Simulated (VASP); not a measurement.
Crystal: SiHgRh.

```
Si Hg Rh
1.0
     4.22284    0.00000    0.00000
     0.00000    4.22284    0.00000
     0.00000    0.00000    6.08446
Si Hg Rh
2 2 2
Cartesian
  0.0000 2.1114 1.9931
  2.1114 0.0000 4.0914
  0.0000 2.1114 3.8370
  2.1114 0.0000 2.2475
  0.0000 2.1114 0.0588
  2.1114 0.0000 6.0257
```

The cell was generated, and may not be a known phase.

| Item | Value |
| --- | --- |
| Program | VASP 6.6.1 |
| Task | relaxation of cell and atoms |
| Functional | PBE |
| Potentials or basis | VASP PAW PBE potentials, release 64 (Si, Hg, Rh_pv) |
| Cutoff | 600 eV |
| k mesh | 4 × 4 × 4 |
| Occupations | gaussian, width 0.1 eV |
| Spin | no spin polarisation |

At the start: pressure 58.6 GPa; volume 18.08 Å³/atom.

**Question.** How do energy, volume and symmetry change on relaxing?

**Answer.** Over 84 steps the energy falls by 2671.6 meV/atom and the volume is 17.88 Å³/atom (-1.2 %); space group P4/nmm (No. 129, to 0.1 Å) before and after.

Step by step:
```csv
step,energy change (eV),largest force (eV/Å),pressure (GPa),volume (Å³)
1,0.0000,13.3779,58.57,108.50
4,-10.3705,1.2668,-4.75,156.11
7,-11.8432,1.3538,3.72,127.42
10,-12.0750,0.3025,-1.09,131.97
13,-12.0997,0.3155,0.10,130.81
16,-12.1264,0.1341,-0.73,131.17
19,-12.1354,0.2426,0.50,129.12
22,-12.1627,0.1825,0.25,127.18
25,-12.1881,0.1178,0.12,123.98
28,-12.2081,0.2686,-1.01,123.82
31,-12.2267,0.2797,2.32,113.57
34,-12.2564,0.3648,0.01,116.42
37,-12.2768,0.2083,-0.88,118.19
40,-12.2830,0.3251,-1.53,119.29
43,-12.3411,0.7576,-1.46,119.17
46,-12.4994,3.7009,2.16,118.15
49,-12.5918,2.5230,0.16,118.52
52,-12.6168,2.5332,0.26,118.47
55,-12.8698,3.5602,0.69,118.07
58,-13.0131,3.7160,2.74,117.75
61,-13.1112,3.7462,3.02,117.77
64,-13.8673,1.6817,-1.92,118.70
67,-14.4681,0.9503,-8.77,120.88
70,-14.7543,3.0064,14.50,98.99
73,-15.2780,2.0303,2.84,105.75
76,-15.7782,0.9509,6.00,102.81
79,-16.0164,0.2670,-0.71,107.56
82,-16.0294,0.0520,0.15,107.03
84,-16.0299,0.0384,-0.06,107.25
```

Final structure:
```xyz
6
Lattice="3.3567 0.0000 0.0000 0.0000 3.3567 0.0000 0.0000 0.0000 9.5188" Properties=species:S:1:pos:R:3 pbc="T T T"
Si    0.0000    1.6783    1.5095
Si    1.6783    3.3567    8.0093
Hg    0.0000    1.6783    5.7515
Hg    1.6783    3.3567    3.7673
Rh    0.0000    1.6783    8.5673
Rh    1.6783    3.3567    0.9515
```

Caveat: the k points lie up to 0.47 Å⁻¹ apart in the final cell, too coarse for converged energies and pressures of a metal; a cell axis changed by over 15 % at a fixed basis, so the end point is rough.

The PBE cell relaxation behind this (6 atoms in its input) took 36 min (wall time) on one MPI rank of Intel Xeon 6975P-C (Granite Rapids). The command was `mpirun -np 1 vasp_std > vasp.out`. The host was shared with other jobs.
